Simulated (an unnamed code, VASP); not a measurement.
**Two plane-wave programs on Ca3Ge**

```
CELL_PARAMETERS angstrom
3.73968 0.00000 0.00000
0.00000 3.73968 0.00000
0.00000 0.00000 9.37670
ATOMIC_POSITIONS crystal
Ca 0.00000 0.00000 0.31865
Ca 0.50000 0.50000 0.00000
Ca 0.00000 0.00000 0.68135
Ge 0.50000 0.50000 0.50000
```

Alike in both runs: task relaxation of cell and atoms; functional PBE; k mesh 6 × 6 × 2; occupations gaussian, width 0.1 eV; no spin polarisation.

```csv
,VASP,unnamed code
version,VASP 6.6.1,unnamed code
potentials or method,"VASP PAW PBE potentials, release 64 (Ca_sv, Ge_d)","scalar-relativistic, plane waves, PAW"
plane-wave cutoff (eV),600,420
valence electrons in the cell,44,44
```

```tsv
	VASP	unnamed code	unnamed code less VASP
gap on the k mesh at the Fermi level, each at its own relaxed structure (eV)	none	none	-
relaxed volume (Å³/atom)	32.85	32.83	-0.029
relaxed length of the cell vector where the two differ most in proportion (Å)	9.330	9.362	+0.0319
```

A gap of «none» marks a metal or a gap that the smearing closes.

Time and hardware:

|  | VASP | unnamed code |
| --- | --- | --- |
| wall time | not given | 23 s |
| run on | 1 core | 1 thread |
| processor | virtual AMD Turin | Arm Neoverse N1 |
| launch command | `mpirun -np 1 vasp_std > vasp.out` | `dft run input.yaml --threads 1 --pin off --max-ram 2048MiB --backend cpu --events-out ev --progress --plain --runs-dir out` |

Each run was timed once on a host shared with other jobs, which can slow it. The unnamed code's time covers its whole relaxation, of 3 steps. The unnamed code was a development build.
